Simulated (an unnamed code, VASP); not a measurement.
## TiB2: VASP beside the unnamed code

```xyz
3
Lattice="3.0292 0.0303 0.0303 -1.4884 2.6082 0.0111 0.0323 0.0323 3.2284" Properties=species:S:1:pos:R:3 pbc="T T T"
Ti    0.0000    0.0000    0.0000
B     0.0336    1.7651    1.6317
B     1.5395    0.9057    1.6381
```

Change from the starting cell: equal xy, yz and zx shear strains of +2 %.

Alike in both runs: task single point; functional PBEsol; k mesh 15 × 15 × 13; occupations fermi-dirac, width 0.08 eV; no spin polarisation.

|  | VASP | unnamed code |
| --- | --- | --- |
| version | VASP 6.6.1 | unnamed code |
| potentials or method | VASP PAW PBE potentials, release 64 (Ti_sv, B), cutoff 520 eV | all-electron LAPW, scalar-relativistic |

```csv
,VASP,unnamed code,unnamed code less VASP
pressure (GPa),-4.4,-4.8,-0.42
"traceless stress, the component that is largest in VASP (GPa)",-5.77,-5.76,+0.005
rms of the force components (eV/Å),0.038,0.036,-0.0012
```

VASP's potentials were made for PBE, not for PBEsol. Atom by atom the forces differ by 0.001 eV/Å (rms over components). The unnamed code ran all-electron here, and VASP with PAW potentials.

Run times:

- unnamed code: 139 s of wall time on 1 thread of an Intel Xeon Platinum 8488C (Sapphire Rapids), started by `dft run input.yaml --threads 1 --pin off --max-ram 6144MiB --backend cpu --events-out ev --progress --plain --runs-dir out`.

Each time is that of a single run on a shared host, so it is rough. A time includes anything else that the run computed. The unnamed code was a development build.
